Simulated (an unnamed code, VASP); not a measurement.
**KC2 in VASP and in the unnamed code**

```
CELL_PARAMETERS angstrom
4.15950 0.00000 0.00000
-2.07975 3.60223 0.00000
0.00000 0.00000 5.66264
ATOMIC_POSITIONS crystal
K 0.00000 0.00000 0.00000
C 0.33333 0.66667 0.69744
C 0.66667 0.33333 0.30256
```

Alike in both runs: task single point; functional PBE; dispersion D3(BJ); k mesh 6 × 6 × 4; occupations gaussian, width 0.1 eV; no spin polarisation.

|  | VASP | unnamed code |
| --- | --- | --- |
| version | VASP 6.6.1 | unnamed code |
| potentials or method | VASP PAW PBE potentials, release 64 (K_sv, C) | scalar-relativistic, plane waves, PAW |
| plane-wave cutoff (eV) | 520 | 420 |
| valence electrons in the cell | 17 | 17 |

```csv
,VASP,unnamed code,unnamed code less VASP
gap on the k mesh at the Fermi level (eV),none,none,-
pressure (GPa),-6.0,-6.0,+0.01
"traceless stress, the component that is largest in VASP (GPa)",-4.22,-4.22,0.000
rms of the force components (eV/Å),0.902,0.902,+0.0003
```

Atom by atom the forces differ by 0.000 eV/Å (rms over components). A gap of «none» marks a metal or a gap that the smearing closes.

How long it took:

|  | VASP | unnamed code |
| --- | --- | --- |
| wall time | not given | 1.2 s |
| run on | 1 core | 1 thread |
| processor | Intel Xeon 6975P-C (Granite Rapids) | Intel Xeon Platinum 8488C (Sapphire Rapids) |
| launch command | `mpirun -np 1 vasp_std > vasp.out` | `dft run input.yaml --threads 1 --pin off --max-ram 2048MiB --backend cpu --events-out ev --progress --plain --runs-dir out` |

Each time is that of a single run on a shared host, so it is rough. A time includes anything else that the run computed. The unnamed code was a development build.
